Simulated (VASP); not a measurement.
# InSb (F-43m) in VASP: further runs

InSb is run at these levels: PBEsol; tasks: single point.

Everything below comes from runs of VASP 6.6.1. Logs are shortened: lines on timing, memory, paths and dates and some standing lists are left out, and cuts for length are marked.

## (1) The cell of the first run

It takes space group F-43m (No. 216, cubic). Conventional cell: a = 6.284 Å, b = 6.284 Å, c = 6.284 Å, α = 90.00°, β = 90.00°, γ = 90.00°. In (site symmetry -43m) has 4 Sb at 2.72 Å within 3.6 Å. Sb (site symmetry -43m) has 4 In at 2.72 Å within 3.6 Å.

## (2) Single point, PBEsol (strain -0.030 along x and y, -0.030 along z)

Input file INCAR:

```
SYSTEM = InSb
PREC     = Accurate       ! precision mode
ENCUT    = 520            ! plane-wave cutoff, eV
EDIFF    = 1E-6           ! SCF threshold, eV
ISMEAR   = 0              ! smearing method
SIGMA    = 0.15           ! smearing width, eV
LREAL    = .False.        ! projectors in reciprocal space
LASPH    = .True.         ! aspherical terms in the spheres
NELM     = 80             ! most SCF steps
ALGO     = Normal         ! electronic algorithm
ISIF     = 2              ! what is computed and relaxed
LWAVE    = .False.        ! write WAVECAR
LCHARG   = .True.         ! write CHGCAR
GGA      = PS             ! functional
LELF     = .True.         ! ELF
LVHAR    = .True.       
NBANDS   = 16             ! bands
```

Input file KPOINTS:

```
Automatic mesh
0
Gamma
  12 12 12
  0 0 0
```

Input file POSCAR:

```
InSb
1.0
    0.0000000000      3.1419270000      3.1419270000
    3.1419270000      0.0000000000      3.1419270000
    3.1419270000      3.1419270000      0.0000000000
In Sb
1 1
Direct
    0.0000000000      0.0000000000      0.0000000000
    0.7500000000      0.7500000000      0.7500000000
```

Potentials or basis: VASP PAW PBE potentials, release 64 (In_d, Sb).

Run with:

```sh
> cat potpaw_PBE.64/In_d/POTCAR potpaw_PBE.64/Sb/POTCAR > POTCAR
> mpirun -np 1 vasp_std > vasp.out
```

OUTCAR:

```text
SYSTEM = InSb
   PREC = Accurate
   ENCUT = 520
   EDIFF = 1E-6
   ISMEAR = 0
   LREAL = .False.
   LASPH = .True.
   NELM = 80
   ISIF = 2
   GGA = PS

 ion  position               nearest neighbor table
   1  0.000  0.000  0.000-   2 2.72   2 2.72   2 2.72   2 2.72
   2  0.750  0.750  0.750-   1 2.72   1 2.72   1 2.72   1 2.72

  LATTYP: Found a face centered cubic cell.
 ALAT       =     6.2838540000

  Lattice vectors:

 A1 = (   0.0000000000,   3.1419270000,   3.1419270000)
 A2 = (   3.1419270000,   0.0000000000,   3.1419270000)
 A3 = (   3.1419270000,   3.1419270000,   0.0000000000)

Analysis of symmetry for initial positions (statically):
=====================================================================
 Subroutine PRICEL returns:
 Original cell was already a primitive cell.

 Routine SETGRP: Setting up the symmetry group for a
 face centered cubic supercell.

 Subroutine GETGRP returns: Found 24 space group operations
 (whereof 24 operations were pure point group operations)
 out of a pool of 48 trial point group operations.

The static configuration has the point symmetry T_d .

Analysis of symmetry for dynamics (positions and initial velocities):
=====================================================================
 Subroutine PRICEL returns:
 Original cell was already a primitive cell.

 Routine SETGRP: Setting up the symmetry group for a
 face centered cubic supercell.

 Subroutine GETGRP returns: Found 24 space group operations
 (whereof 24 operations were pure point group operations)
 out of a pool of 48 trial point group operations.

The dynamic configuration has the point symmetry T_d .

 Subroutine INISYM returns: Found 24 space group operations
 (whereof 24 operations are pure point group operations),
 and found     1 'primitive' translations

----------------------------------------------------------------------------------------

                                     Primitive cell

  volume of cell :      62.0324

  direct lattice vectors                    reciprocal lattice vectors
     0.000000000  3.141927000  3.141927000    -0.159138007  0.159138007  0.159138007
     3.141927000  0.000000000  3.141927000     0.159138007 -0.159138007  0.159138007
     3.141927000  3.141927000  0.000000000     0.159138007  0.159138007 -0.159138007

  length of vectors
     4.443355775  4.443355775  4.443355775     0.275635113  0.275635113  0.275635113

  position of ions in fractional coordinates (direct lattice)
[... 79 lines left out ...]
   EDIFF  = 0.1E-05   stopping-criterion for ELM
   LREAL  =      F    real-space projection
   EDIFFG = 0.1E-04   stopping-criterion for IOM
   NSW    =      0    number of steps for IOM
   IBRION =     -1    ionic relax: 0-MD 1-quasi-New 2-CG
   NFREE  =      0    steps in history (QN), initial steepest desc. (CG)
   ISIF   =      2    stress and relaxation
   ISYM   =      2    0-nonsym 1-usesym 2-fastsym
   POTIM  = 0.5000    time-step for ionic-motion
   TEBEG  =    0.0;   TEEND  =   0.0 temperature during run
   PSTRESS=    0.0 pullay stress
   NELECT =      18.0000    total number of electrons
   NUPDOWN=      -1.0000    fix difference up-down
   EMIN   =  10.00;   EMAX   =-10.00  energy-range for DOS
   EFERMI =   0.00;   METHOD = LEGACY
   ISMEAR =     0;   SIGMA  =   0.15  broadening in eV -4-tet -1-fermi 0-gaus
   EFERMI_NEDOS =   21; number of points for ismear=-14 and -15
   IALGO  =     38    algorithm
   IMIX   =      4    mixing-type and parameters
     AMIX     =   0.40;   BMIX     =  1.00
     AMIX_MAG =   1.60;   BMIX_MAG =  1.00
  volume/ion in A,a.u.               =      31.02       209.31
  Fermi-wavevector in a.u.,A,eV,Ry     =   1.083826  2.048134 15.982476  1.174679
  Thomas-Fermi vector in A             =   2.219901
   LORBIT       =      0    0 simple, 1 ext, 2 COOP (PROOUT), +10 PAW based schemes
   GGA     = PS    functional components
   LHFCALC =     F    Hartree Fock is set to
   AEXX    =    0.0000 exact exchange contribution
   IVDW    =     0    specifies the selected vdW correction
   LEPSILON=     F    determine dielectric tensor
   LRPA    =     F    only Hartree local field effects (RPA)
 non-spin polarized calculation
 Gauss-broadening in eV      SIGMA  =   0.15
  energy-cutoff  :      520.00
  volume of cell :       62.03
 maximum number of plane-waves:      1700
 NGX is ok and might be reduce to    36

 number of electron      18.0000001 magnetization

 Free energy of the ion-electron system (eV)
  ---------------------------------------------------
  ext. energy  EPLUGINS =         0.00000000
  ---------------------------------------------------
  free energy    TOTEN  =        -7.57378158 eV

  energy without entropy =       -7.57369218  energy(sigma->0) =       -7.57373688

 E-fermi :   6.1699     XC(G=0):  -9.2665

 val. band max:        5.9885397096   @ k =   0.0000   0.0000   0.0000
 cond. band min:       6.2637510564   @ k =   0.0000   0.0000   0.0000
 fundamental gap:      0.2752113468
 Fermi energy:         6.1698869910

 k-point     1 :       0.0000    0.0000    0.0000
  band No.  band energies     occupation
      1      -8.7896      2.00000
      2      -8.7896      2.00000
      3      -8.7896      2.00000
      4      -8.6735      2.00000
      5      -8.6735      2.00000
      6      -5.3911      2.00000
[... 433 lines left out ...]
      3      -8.7545      2.00000
      4      -8.6763      2.00000
      5      -8.6725      2.00000
      6      -3.5853      2.00000
[... 8 lines left out ...]
     15      14.3830      0.00000
     16      14.6542      0.00000

 [... further k-points ...]

------------------------ aborting loop because EDIFF is reached ----------------------------------------

  FORCE on cell =-STRESS in cart. coord.  units (eV):
  Direction    XX          YY          ZZ          XY          YZ          ZX
  --------------------------------------------------------------------------------------
  -------------------------------------------------------------------------------------
  Total        2.3885155      2.3885155      2.3885155      0.0000000      0.0000000     -0.0000000
  in kB       61.6907959     61.6907959     61.6907959      0.0000000      0.0000000     -0.0000000
  external PRESSURE =      61.6907959 kB  Pullay stress =       0.0000000 kB

 VOLUME and BASIS-vectors are now :
 -----------------------------------------------------------------------------
  energy-cutoff  :      520.00
  volume of cell :       62.03
      direct lattice vectors                 reciprocal lattice vectors
     0.000000000  3.141927000  3.141927000    -0.159138007  0.159138007  0.159138007
     3.141927000  0.000000000  3.141927000     0.159138007 -0.159138007  0.159138007
     3.141927000  3.141927000  0.000000000     0.159138007  0.159138007 -0.159138007

 POSITION                                       TOTAL-FORCE (eV/Angst)
 -----------------------------------------------------------------------------------
      0.00000      0.00000      0.00000         0.000000     -0.000000      0.000000
      4.71289      4.71289      4.71289        -0.000000      0.000000     -0.000000
 -----------------------------------------------------------------------------------
    total drift:                               -0.000000     -0.000000     -0.000000

  FREE ENERGIE OF THE ION-ELECTRON SYSTEM (eV)
  ---------------------------------------------------
  free  energy   TOTEN  =        -7.5737815762 eV

  energy  without entropy=       -7.5736921756  energy(sigma->0) =       -7.57373688
```

stdout:

```text
POSCAR found type information on POSCAR InSb
 POSCAR found :  2 types and       2 ions
 scaLAPACK will be used
 -----------------------------------------------------------------------------
|                                                                             |
|                                                                             |
|     You enforced a specific xc type in the INCAR file but a different       |
|     I HOPE YOU KNOW WHAT YOU ARE DOING!                                     |
|                                                                             |
 -----------------------------------------------------------------------------

 LDA part: xc-table for (Slater+PW92), standard interpolation
 POSCAR, INCAR and KPOINTS ok, starting setup
 FFT: planning ... GRIDC
 FFT: planning ... GRID_SOFT
 FFT: planning ... GRID
 WAVECAR not read
 entering main loop
```

It took 91 s on 1 thread of Intel Xeon Platinum 8375C at 2.90GHz (Ice Lake), shared host; peak memory 0.24 GiB.

What came out:

| Quantity | Value |
| --- | --- |
| Free energy | -7.5738 eV |
| Pressure | 6.2 GPa |
| Band gap on the k mesh | 0.28 eV |

Caveat: the cell differs from its parent crystal (strain -0.030 along x and y, -0.030 along z); the cell stands under pressure; semilocal functionals underestimate gaps, and a narrow one can read as zero; the PAW data sets were made with another functional, which shifts forces and pressure a little; spin-orbit coupling is left out, which moves the levels of the heavy elements. A k mesh can miss the band edges.

## (3) Single point, PBEsol (strain -0.015 along x and y, -0.015 along z)

Input file INCAR:

```
PREC = Accurate ; ENCUT = 520
EDIFF = 1E-7 ; ISMEAR = 0
SIGMA = 0.15 ; LREAL = False
LASPH = True ; NELM = 80
ALGO = Normal ; ISIF = 2
LWAVE = False ; LCHARG = False
GGA = PS ; NBANDS = 16
```

Input file KPOINTS:

```
regular mesh
0
Gamma
  12 12 12
```

Input file POSCAR:

```
InSb
1.0
    0.0000000000      3.1905135000      3.1905135000
    3.1905135000      0.0000000000      3.1905135000
    3.1905135000      3.1905135000      0.0000000000
In Sb
1 1
Direct
    0.0000000000      0.0000000000      0.0000000000
    0.7500000000      0.7500000000      0.7500000000
```

Potentials or basis: VASP PAW PBE potentials, release 64 (In_d, Sb).

Run with:

```sh
> cat potpaw_PBE.64/In_d/POTCAR potpaw_PBE.64/Sb/POTCAR > POTCAR
> mpirun -np 1 vasp_std > vasp.out
```

OUTCAR:

```text
PREC = Accurate
   ENCUT = 520
   EDIFF = 1E-7
   ISMEAR = 0
   LREAL = False
   LASPH = True
   NELM = 80
   ISIF = 2
   GGA = PS

 ion  position               nearest neighbor table
   1  0.000  0.000  0.000-   2 2.76   2 2.76   2 2.76   2 2.76
   2  0.750  0.750  0.750-   1 2.76   1 2.76   1 2.76   1 2.76

  LATTYP: Found a face centered cubic cell.
 ALAT       =     6.3810270000

  Lattice vectors:

 A1 = (   0.0000000000,   3.1905135000,   3.1905135000)
 A2 = (   3.1905135000,   0.0000000000,   3.1905135000)
 A3 = (   3.1905135000,   3.1905135000,   0.0000000000)

Analysis of symmetry for initial positions (statically):
=====================================================================
 Subroutine PRICEL returns:
 Original cell was already a primitive cell.

 Routine SETGRP: Setting up the symmetry group for a
 face centered cubic supercell.

 Subroutine GETGRP returns: Found 24 space group operations
 (whereof 24 operations were pure point group operations)
 out of a pool of 48 trial point group operations.

The static configuration has the point symmetry T_d .

Analysis of symmetry for dynamics (positions and initial velocities):
[... 160 lines left out ...]
 E-fermi :   5.5740     XC(G=0):  -9.0656

 val. band max:        5.4624088048   @ k =   0.0000   0.0000   0.0000
 cond. band min:       6.0107510549   @ k =   0.5000   0.0000   0.0000
 fundamental gap:      0.5483422501
 Fermi energy:         5.5740382681

 k-point     1 :       0.0000    0.0000    0.0000
  band No.  band energies     occupation
      1      -9.1908      2.00000
      2      -9.1908      2.00000
      3      -9.1908      2.00000
      4      -9.0903      2.00000
      5      -9.0903      2.00000
      6      -5.5935      2.00000
[... 433 lines left out ...]
      3      -9.1610      2.00000
      4      -9.0924      2.00000
      5      -9.0892      2.00000
      6      -3.9300      2.00000
[... 8 lines left out ...]
     15      13.7643      0.00000
     16      14.0298      0.00000

 [... further k-points ...]

------------------------ aborting loop because EDIFF is reached ----------------------------------------

  FORCE on cell =-STRESS in cart. coord.  units (eV):
  Direction    XX          YY          ZZ          XY          YZ          ZX
  --------------------------------------------------------------------------------------
  -------------------------------------------------------------------------------------
  Total        1.3096295      1.3096295      1.3096295      0.0000000      0.0000000     -0.0000000
  in kB       32.3033275     32.3033275     32.3033275      0.0000000      0.0000000     -0.0000000
  external PRESSURE =      32.3033275 kB  Pullay stress =       0.0000000 kB

 VOLUME and BASIS-vectors are now :
 -----------------------------------------------------------------------------
  energy-cutoff  :      520.00
  volume of cell :       64.95
      direct lattice vectors                 reciprocal lattice vectors
     0.000000000  3.190513500  3.190513500    -0.156714585  0.156714585  0.156714585
     3.190513500  0.000000000  3.190513500     0.156714585 -0.156714585  0.156714585
     3.190513500  3.190513500  0.000000000     0.156714585  0.156714585 -0.156714585

 POSITION                                       TOTAL-FORCE (eV/Angst)
 -----------------------------------------------------------------------------------
      0.00000      0.00000      0.00000        -0.000000     -0.000000     -0.000000
      4.78577      4.78577      4.78577         0.000000      0.000000      0.000000
 -----------------------------------------------------------------------------------
    total drift:                                0.000000      0.000000      0.000000

  FREE ENERGIE OF THE ION-ELECTRON SYSTEM (eV)
  ---------------------------------------------------
  free  energy   TOTEN  =        -7.6590373036 eV

  energy  without entropy=       -7.6587928667  energy(sigma->0) =       -7.65891509
```

Wall time 98 s (1 thread of Intel Xeon Platinum 8375C at 2.90GHz (Ice Lake), shared host); peak memory 0.25 GiB.

Results:

| Quantity | Value |
| --- | --- |
| Free energy | -7.6590 eV |
| Pressure | 3.2 GPa |
| Band gap on the k mesh | zero (filled and empty bands touch) |

Levels at points of the mesh, in eV from the Fermi level:
```tsv
k point	band 6	band 7	band 8	band 9	band 10	band 11	band 12	band 13
(0.00, 0.00, 0.00)	-11.17	-0.11	-0.11	-0.11	-0.11	2.81	2.81	2.81
(0.50, 0.00, 0.00)	-9.67	-6.00	-1.20	-1.20	0.44	3.66	3.66	5.81
(0.50, 0.50, 0.00)	-9.00	-6.27	-2.55	-2.55	1.06	1.12	8.28	8.28
```

Caveat: the cell differs from its parent crystal (strain -0.015 along x and y, -0.015 along z); the cell stands under pressure; semilocal functionals underestimate gaps, and a narrow one can read as zero; the PAW data sets were made with another functional, which shifts forces and pressure a little; spin-orbit coupling is left out, which moves the levels of the heavy elements.

The gap in the log of VASP goes by the Fermi energy; the results here count the filled bands.